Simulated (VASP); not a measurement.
# Mg (P6_3/mmc) in VASP: further runs

The runs below take Mg through single point, relaxation of volume and atoms at fixed shape, with PBEsol.

Program: VASP 6.6.1. These are calculated values, not measurements. Logs are shortened: lines on timing, memory, paths and dates and some standing lists are left out, and cuts for length are marked.

**1. The cell of the first run**

Symmetry: P6_3/mmc, No. 194, hexagonal system. The conventional cell has a = 3.181 Å, b = 3.181 Å, c = 5.165 Å, α = 90.00°, β = 90.00°, γ = 120.00°. Within 4.2 Å of Mg (site symmetry -6m2) lie 12 Mg at 3.17 to 3.18 Å.

**2. Single point, PBEsol**

File INCAR:

```
SYSTEM = Mg
ALGO     = Normal         ! electronic algorithm
EDIFF    = 1E-6           ! SCF threshold, eV
ENCUT    = 600            ! plane-wave cutoff, eV
GGA      = PS             ! functional
GGA_COMPAT= .False.      
ISIF     = 2              ! what is computed and relaxed
ISMEAR   = 1              ! smearing method
LASPH    = .True.         ! aspherical terms in the spheres
LCHARG   = .True.         ! write CHGCAR
LELF     = .True.         ! ELF
LREAL    = .False.        ! projectors in reciprocal space
LVHAR    = .True.       
LWAVE    = .False.        ! write WAVECAR
NBANDS   = 9              ! bands
NELM     = 120            ! most SCF steps
PREC     = Accurate       ! precision mode
SIGMA    = 0.02           ! smearing width, eV
```

File KPOINTS:

```
k-points
0
Gamma
  7 7 4
  0 0 0
```

File POSCAR:

```
Mg
1.0
    3.1814059678      0.0000000000      0.0000000000
   -1.5907029839      2.7551783878      0.0000000000
    0.0000000000      0.0000000000      5.1650096853
Mg
2
Direct
    0.3333333333      0.6666666667      0.2500000000
    0.6666666667      0.3333333333      0.7500000000
```

Potentials or basis: VASP PAW PBE potentials, release 64 (Mg).

On the command line:

```sh
$ cat potpaw_PBE.64/Mg/POTCAR > POTCAR
$ mpirun -np 1 vasp_std > vasp.out
```

OUTCAR:

```text
SYSTEM = Mg
   EDIFF = 1E-6
   ENCUT = 600
   GGA = PS
   ISIF = 2
   ISMEAR = 1
   LASPH = .True.
   LREAL = .False.
   NELM = 120
   PREC = Accurate

 ion  position               nearest neighbor table
   1  0.333  0.667  0.250-   2 3.17   2 3.17   2 3.17   2 3.17   2 3.17   2 3.17
   2  0.667  0.333  0.750-   1 3.17   1 3.17   1 3.17   1 3.17   1 3.17   1 3.17

  LATTYP: Found a hexagonal cell.
 ALAT       =     3.1814059678
 C/A-ratio  =     1.6234990874

  Lattice vectors:

 A1 = (   3.1814059678,   0.0000000000,   0.0000000000)
 A2 = (  -1.5907029839,   2.7551783878,   0.0000000000)
 A3 = (   0.0000000000,   0.0000000000,   5.1650096853)

Analysis of symmetry for initial positions (statically):
=====================================================================
 Subroutine PRICEL returns:
 Original cell was already a primitive cell.

 Routine SETGRP: Setting up the symmetry group for a
 hexagonal supercell.

 Subroutine GETGRP returns: Found 24 space group operations
 (whereof 12 operations were pure point group operations)
 out of a pool of 24 trial point group operations.

The static configuration has the point symmetry D_3d.
 The point group associated with its full space group is D_6h.

Analysis of symmetry for dynamics (positions and initial velocities):
=====================================================================
 Subroutine PRICEL returns:
 Original cell was already a primitive cell.

 Routine SETGRP: Setting up the symmetry group for a
 hexagonal supercell.

 Subroutine GETGRP returns: Found 24 space group operations
 (whereof 12 operations were pure point group operations)
 out of a pool of 24 trial point group operations.

The dynamic configuration has the point symmetry D_3d.
 The point group associated with its full space group is D_6h.

 Subroutine INISYM returns: Found 24 space group operations
 (whereof 12 operations are pure point group operations),
 and found     1 'primitive' translations

----------------------------------------------------------------------------------------

                                     Primitive cell

  volume of cell :      45.2731

  direct lattice vectors                    reciprocal lattice vectors
     3.181405968  0.000000000  0.000000000     0.314326436  0.181476453  0.000000000
    -1.590702984  2.755178388  0.000000000     0.000000000  0.362952905  0.000000000
     0.000000000  0.000000000  5.165009685     0.000000000  0.000000000  0.193610479

  length of vectors
     3.181405968  3.181405968  5.165009685     0.362952905  0.362952905  0.193610479

  position of ions in fractional coordinates (direct lattice)
     0.333333333  0.666666667  0.250000000
     0.666666667  0.333333333  0.750000000

  ion indices of the primitive-cell ions
   primitive index   ion index
                 1           1
                 2           2

----------------------------------------------------------------------------------------

 KPOINTS: k-points

Automatic generation of k-mesh.
 Grid dimensions read from file:
 generate k-points for:    7    7    4

 Generating k-lattice:

  Cartesian coordinates                     Fractional coordinates (reciprocal lattice)
     0.044903777  0.025925208  0.000000000     0.142857143  0.000000000  0.000000000
     0.000000000  0.051850415  0.000000000     0.000000000  0.142857143  0.000000000
     0.000000000  0.000000000  0.048402620     0.000000000  0.000000000  0.250000000

  Length of vectors
     0.051850415  0.051850415  0.048402620

  Shift w.r.t. Gamma in fractional coordinates (k-lattice)
     0.000000000  0.000000000  0.000000000

 Subroutine IBZKPT returns following result:
 ===========================================

 Found     24 irreducible k-points:

 Following reciprocal coordinates:
            Coordinates               Weight
  0.000000  0.000000  0.000000      1.000000
  0.142857 -0.000000  0.000000      6.000000
  0.285714 -0.000000  0.000000      6.000000
  0.428571 -0.000000  0.000000      6.000000
  0.142857  0.142857  0.000000      6.000000
  0.285714  0.142857  0.000000     12.000000
[... 16 lines left out ...]
  0.428571  0.142857  0.500000      6.000000
  0.285714  0.285714  0.500000      6.000000
   k-points           NKPTS =     24   k-points in BZ     NKDIM =     24   number of bands    NBANDS=      9
   number of dos      NEDOS =    301   number of ions     NIONS =      2
   total plane-waves  NPLWV =  32928
   dimension x,y,z NGX =    28 NGY =   28 NGZ =   42
   dimension x,y,z NGXF=    56 NGYF=   56 NGZF=   84
   ions per type =               2
   NGX,Y,Z   is equivalent  to a cutoff of  14.63, 14.63, 13.52 a.u.
   NGXF,Y,Z  is equivalent  to a cutoff of  29.26, 29.26, 27.04 a.u.
 SYSTEM =  Mg
   PREC   = accura    normal or accurate (medium, high low for compatibility)
   ISTART =      0    job   : 0-new  1-cont  2-samecut
   ICHARG =      2    charge: 1-file 2-atom 10-const
   ISPIN  =      1    spin polarized calculation?
   LNONCOLLINEAR =      F non collinear calculations
   LSORBIT =      F    spin-orbit coupling
   LASPH  =      T    aspherical Exc in radial PAW
   ENCUT  =  600.0 eV  44.10 Ry    6.64 a.u.   6.35  6.35 10.32*2*pi/ulx,y,z
   NELM   =    120;   NELMIN=  2; NELMDL= -5     # of ELM steps
   EDIFF  = 0.1E-05   stopping-criterion for ELM
   LREAL  =      F    real-space projection
   EDIFFG = 0.1E-04   stopping-criterion for IOM
   NSW    =      0    number of steps for IOM
   IBRION =     -1    ionic relax: 0-MD 1-quasi-New 2-CG
   NFREE  =      0    steps in history (QN), initial steepest desc. (CG)
   ISIF   =      2    stress and relaxation
   ISYM   =      2    0-nonsym 1-usesym 2-fastsym
   POTIM  = 0.5000    time-step for ionic-motion
   TEBEG  =    0.0;   TEEND  =   0.0 temperature during run
   PSTRESS=    0.0 pullay stress
   NELECT =       4.0000    total number of electrons
   NUPDOWN=      -1.0000    fix difference up-down
   EMIN   =  10.00;   EMAX   =-10.00  energy-range for DOS
   EFERMI =   0.00;   METHOD = LEGACY
   ISMEAR =     1;   SIGMA  =   0.02  broadening in eV -4-tet -1-fermi 0-gaus
   EFERMI_NEDOS =   21; number of points for ismear=-14 and -15
   IALGO  =     38    algorithm
   IMIX   =      4    mixing-type and parameters
     AMIX     =   0.40;   BMIX     =  1.00
     AMIX_MAG =   1.60;   BMIX_MAG =  1.00
  volume/ion in A,a.u.               =      22.64       152.76
  Fermi-wavevector in a.u.,A,eV,Ry     =   0.729147  1.377887  7.233602  0.531655
  Thomas-Fermi vector in A             =   1.820796
   LORBIT       =      0    0 simple, 1 ext, 2 COOP (PROOUT), +10 PAW based schemes
   GGA     = PS    functional components
   LHFCALC =     F    Hartree Fock is set to
   AEXX    =    0.0000 exact exchange contribution
   IVDW    =     0    specifies the selected vdW correction
   LEPSILON=     F    determine dielectric tensor
   LRPA    =     F    only Hartree local field effects (RPA)
 non-spin polarized calculation
 Methfessel and Paxton  Order N= 1 SIGMA  =   0.02
  energy-cutoff  :      600.00
  volume of cell :       45.27
 maximum number of plane-waves:      1536
 NGX is ok and might be reduce to    28
   NGX = 13   NGY = 13   NGZ = 21

 number of electron       4.0000000 magnetization

 Free energy of the ion-electron system (eV)
  ---------------------------------------------------
  ext. energy  EPLUGINS =         0.00000000
  ---------------------------------------------------
  free energy    TOTEN  =        -3.46589639 eV

  energy without entropy =       -3.46556104  energy(sigma->0) =       -3.46578461

 E-fermi :   2.6512     XC(G=0):  -8.5778

 val. band max:        2.5701273138   @ k =   0.1429   0.1429   0.0000
 cond. band min:       2.6531633228   @ k =   0.4286  -0.0000   0.2500
 fundamental gap:      0.0830360090
 Fermi energy:         2.6511831897

 k-point     1 :       0.0000    0.0000    0.0000
  band No.  band energies     occupation
      1      -4.3252      2.00000
      2       0.9579      2.00000
      3       1.4251      2.00000
      4      13.6720      0.00000
      5      13.6720      0.00000
      6      13.8162      0.00000
      7      13.8162      0.00000
      8      14.5657      0.00000
      9      16.2287      0.00000

 k-point     2 :       0.1429   -0.0000    0.0000
  band No.  band energies     occupation
      1      -3.9203      2.00000
      2       1.3277      2.00000
      3       1.8160      2.00000
      4       9.5657      0.00000
      5      11.7166      0.00000
      6      12.4154      0.00000
      7      14.3134      0.00000
      8      14.9978      0.00000
      9      16.0828      0.00000

 k-point     3 :       0.2857   -0.0000    0.0000
  band No.  band energies     occupation
      1      -2.7162      2.00000
      2       2.4391      2.00000
      3       2.9088     -0.00000
      4       5.5917      0.00000
      5      10.1111      0.00000
      6      10.2794      0.00000
      7      10.3651      0.00000
      8      12.4430      0.00000
      9      14.8233      0.00000

 k-point     4 :       0.4286   -0.0000    0.0000
  band No.  band energies     occupation
      1      -0.7446      2.00000
      2       1.9107      2.00000
      3       4.2923      0.00000
      4       5.0482      0.00000
      5       6.9282      0.00000
      6       7.4734      0.00000
      7       9.6916      0.00000
      8      11.1961      0.00000
      9      14.0503      0.00000
[... 205 lines left out ...]
 k-point    22 :       0.2857    0.1429    0.5000
  band No.  band energies     occupation
      1      -0.1685      2.00000
      2      -0.1685      2.00000
      3       5.1779      0.00000
      4       5.1779      0.00000
      5       7.8432      0.00000
      6       7.8432      0.00000
      7      10.7428      0.00000
      8      10.7428      0.00000
      9      15.0861      0.00000

 k-point    23 :       0.4286    0.1429    0.5000
  band No.  band energies     occupation
      1       1.8203      2.00000
      2       1.8203      2.00000
      3       2.5139      2.00000
      4       2.5139      2.00000
      5       7.5167      0.00000
      6       7.5167      0.00000
      7      12.6144      0.00000
      8      12.6144      0.00000
      9      12.8424      0.00000

 k-point    24 :       0.2857    0.2857    0.5000
  band No.  band energies     occupation
      1       1.7135      2.00000
      2       1.7135      2.00000
      3       4.0891      0.00000
      4       4.0891      0.00000
      5       4.9960      0.00000
      6       4.9960      0.00000
      7      12.4583      0.00000
      8      12.4583      0.00000
      9      14.6593      0.00000

------------------------ aborting loop because EDIFF is reached ----------------------------------------

  FORCE on cell =-STRESS in cart. coord.  units (eV):
  Direction    XX          YY          ZZ          XY          YZ          ZX
  --------------------------------------------------------------------------------------
  -------------------------------------------------------------------------------------
  Total       -0.3218046     -0.3218046      0.6107444      0.0000000      0.0000000      0.0000000
  in kB      -11.3884045    -11.3884045     21.6137490      0.0000000      0.0000000      0.0000000
  external PRESSURE =      -0.3876867 kB  Pullay stress =       0.0000000 kB

 VOLUME and BASIS-vectors are now :
 -----------------------------------------------------------------------------
  energy-cutoff  :      600.00
  volume of cell :       45.27
      direct lattice vectors                 reciprocal lattice vectors
     3.181405968  0.000000000  0.000000000     0.314326436  0.181476453  0.000000000
    -1.590702984  2.755178388  0.000000000     0.000000000  0.362952905  0.000000000
     0.000000000  0.000000000  5.165009685     0.000000000  0.000000000  0.193610479

 POSITION                                       TOTAL-FORCE (eV/Angst)
 -----------------------------------------------------------------------------------
     -0.00000      1.83679      1.29125        -0.000000     -0.000000      0.000000
      1.59070      0.91839      3.87376         0.000000      0.000000      0.000000
 -----------------------------------------------------------------------------------
    total drift:                               -0.000000      0.000000     -0.000000

  FREE ENERGIE OF THE ION-ELECTRON SYSTEM (eV)
  ---------------------------------------------------
  free  energy   TOTEN  =        -3.4658963888 eV

  energy  without entropy=       -3.4655610422  energy(sigma->0) =       -3.46578461
```

Run time: 11 s. Hardware: 1 thread of Intel Xeon 6975P-C (Granite Rapids), shared host; peak memory 0.17 GiB.

Results:

```yaml
Free_energy: -3.4659 eV
Pressure: 0.0 GPa
Band_gap_on_the_k_mesh: zero (bands 2 and 3 overlap by 2.02 eV)
```

Caveat: the PAW data sets were made with another functional, which shifts forces and pressure a little.

**3. Relaxation of volume and atoms at fixed shape, PBEsol**

This run uses another cell than the first one, of 23.24 Å³/atom.

File INCAR:

```
ALGO     = Normal         # electronic algorithm
EDIFF    = 1E-7           # SCF threshold, eV
EDIFFG   = -0.01          # ionic threshold
ENCUT    = 600            # plane-wave cutoff, eV
GGA      = PS             # functional
GGA_COMPAT= F            
IBRION   = 2              # ionic algorithm
ISIF     = 8              # what is computed and relaxed
ISMEAR   = 1              # smearing method
LASPH    = T              # aspherical terms in the spheres
LCHARG   = F              # write CHGCAR
LREAL    = F              # projectors in reciprocal space
LWAVE    = F              # write WAVECAR
NELM     = 120            # most SCF steps
NELMIN   = 4            
NSW      = 80             # ionic steps
PREC     = Accurate       # precision mode
SIGMA    = 0.02           # smearing width, eV
```

File KPOINTS:

```
k-points
0
Gamma
  7 7 4
```

File POSCAR:

```
Mg
1.0
    3.2093000000      0.0000000000      0.0000000000
   -1.6046500000      2.7793400000      0.0000000000
    0.0000000000      0.0000000000      5.2103000000
Mg
2
Direct
    0.3333333333      0.6666666667      0.2500000000
    0.6666666667      0.3333333333      0.7500000000
```

Potentials or basis: VASP PAW PBE potentials, release 64 (Mg).

On the command line:

```sh
$ cat potpaw_PBE.64/Mg/POTCAR > POTCAR
$ mpirun -np 1 vasp_std > vasp.out
```

OUTCAR:

```text
EDIFF = 1E-7
   EDIFFG = -0.01
   ENCUT = 600
   GGA = PS
   IBRION = 2
   ISIF = 8
   ISMEAR = 1
   LASPH = T
   LREAL = F
   NELM = 120
   NELMIN = 4
   NSW = 80
   PREC = Accurate

 ion  position               nearest neighbor table
   1  0.333  0.667  0.250-   2 3.20   2 3.20   2 3.20   2 3.20   2 3.20   2 3.20
   2  0.667  0.333  0.750-   1 3.20   1 3.20   1 3.20   1 3.20   1 3.20   1 3.20

  LATTYP: Found a hexagonal cell.
 ALAT       =     3.2093000000
 C/A-ratio  =     1.6235004518

  Lattice vectors:

 A1 = (   3.2093000000,   0.0000000000,   0.0000000000)
 A2 = (  -1.6046500000,   2.7793400000,   0.0000000000)
 A3 = (   0.0000000000,   0.0000000000,   5.2103000000)

Analysis of symmetry for initial positions (statically):
=====================================================================
 Subroutine PRICEL returns:
 Original cell was already a primitive cell.

 Routine SETGRP: Setting up the symmetry group for a
 hexagonal supercell.

 Subroutine GETGRP returns: Found 24 space group operations
 (whereof 12 operations were pure point group operations)
 out of a pool of 24 trial point group operations.

The static configuration has the point symmetry D_3d.
 The point group associated with its full space group is D_6h.

[... 151 lines left out ...]

--------------------------------------- Ionic step        1  -------------------------------------------

 number of electron       4.0000000 magnetization

 Free energy of the ion-electron system (eV)
  ---------------------------------------------------
  ext. energy  EPLUGINS =         0.00000000
  ---------------------------------------------------
  free energy    TOTEN  =        -3.46201115 eV

  energy without entropy =       -3.46167581  energy(sigma->0) =       -3.46189937

------------------------ aborting loop because EDIFF is reached ----------------------------------------

  FORCE on cell =-STRESS in cart. coord.  units (eV):
  Direction    XX          YY          ZZ          XY          YZ          ZX
  --------------------------------------------------------------------------------------
  -------------------------------------------------------------------------------------
  Total       -0.5879672     -0.5879691      0.3239543      0.0000000      0.0000000      0.0000000
  in kB      -20.2697752    -20.2698433     11.1681075      0.0000000      0.0000000      0.0000000
  external PRESSURE =      -9.7905037 kB  Pullay stress =       0.0000000 kB
[... 59 lines left out ...]
--------------------------------------- Ionic step        3  -------------------------------------------

 number of electron       4.0000000 magnetization

 Free energy of the ion-electron system (eV)
  ---------------------------------------------------
  ext. energy  EPLUGINS =         0.00000000
  ---------------------------------------------------
  free energy    TOTEN  =        -3.46591572 eV

  energy without entropy =       -3.46558038  energy(sigma->0) =       -3.46580394

 E-fermi :   2.6561     XC(G=0):  -8.5805

 val. band max:        2.5751704579   @ k =   0.1429   0.1429   0.0000
 cond. band min:       2.6580575339   @ k =   0.4286  -0.0000   0.2500
 fundamental gap:      0.0828870761
 Fermi energy:         2.6560774008

 k-point     1 :       0.0000    0.0000    0.0000
  band No.  band energies     occupation
      1      -4.3244      2.00000
      2       0.9609      2.00000
      3       1.4297      2.00000
      4      13.6815      0.00000
      5      13.6816      0.00000
      6      13.8274      0.00000
[... 234 lines left out ...]
  FREE ENERGIE OF THE ION-ELECTRON SYSTEM (eV)
  ---------------------------------------------------
  free  energy   TOTEN  =        -3.4659157242 eV

  energy  without entropy=       -3.4655803777  energy(sigma->0) =       -3.46580394

 reached required accuracy - stopping structural energy minimisation
```

CONTCAR:

```text
Mg
   1.00000000000000
     3.1804901069624143    0.0000000000000000    0.0000000000000000
    -1.5902450534812071    2.7543898588118645    0.0000000000000000
     0.0000000000000000    0.0000000000000000    5.1635271256368274
  Mg
     2
Direct
     0.3333333332999970    0.6666666667000030    0.2500000000000000
     0.6666666667000030    0.3333333332999970    0.7500000000000000

  0.00000000E+00  0.00000000E+00  0.00000000E+00
  0.00000000E+00  0.00000000E+00  0.00000000E+00
```

Run time: 24 s. Hardware: 1 thread of Intel Xeon 6975P-C (Granite Rapids), shared host; peak memory 0.18 GiB.

Results:

| Quantity | Value |
| --- | --- |
| Free energy | -3.4659 eV |
| Relaxed volume | 22.62 Å³/atom |
| Relaxed cell | a = 3.180 Å, b = 3.180 Å, c = 5.164 Å, α = 90.00°, β = 90.00°, γ = 120.00° |
| Space group after relaxing (to 0.1 Å) | P6_3/mmc (No. 194) |
| Energy gained by relaxing | 2.0 meV/atom |
| Ionic steps | 3 |
| Pressure after relaxing | 0.0 GPa |
| Band gap on the k mesh | zero (bands 2 and 3 overlap by 2.02 eV) |

The path:
| step | energy change (eV) | largest force (eV/Å) | pressure (GPa) | volume (Å³) |
| --- | --- | --- | --- | --- |
| 1 | 0.0000 | 0.0000 | -0.98 | 46.47 |
| 2 | -0.0037 | 0.0000 | -0.25 | 45.53 |
| 3 | -0.0039 | 0.0000 | -0.01 | 45.23 |

Final structure:
```cif
data_structure
_symmetry_space_group_name_H-M 'P 1'
_symmetry_Int_Tables_number 1
_cell_length_a 3.1805
_cell_length_b 3.1805
_cell_length_c 5.1635
_cell_angle_alpha 90.000
_cell_angle_beta 90.000
_cell_angle_gamma 120.000
_cell_volume 45.23
loop_
_atom_site_label
_atom_site_type_symbol
_atom_site_fract_x
_atom_site_fract_y
_atom_site_fract_z
_atom_site_occupancy
Mg1 Mg 0.33333 0.66667 0.25000 1
Mg2 Mg 0.66667 0.33333 0.75000 1
```

Levels at points of the mesh, in eV from the Fermi level:
| k point | band 1 | band 2 | band 3 | band 4 | band 5 | band 6 |
| --- | --- | --- | --- | --- | --- | --- |
| (0.00, 0.00, 0.00) | -6.98 | -1.70 | -1.23 | 11.03 | 11.03 | 11.17 |
| (0.00, 0.00, 0.50) | -5.58 | -5.58 | 5.09 | 5.09 | 11.77 | 11.77 |

Caveat: the PAW data sets were made with another functional, which shifts forces and pressure a little.

The gap in the log of VASP goes by the Fermi energy; the results here count the filled bands.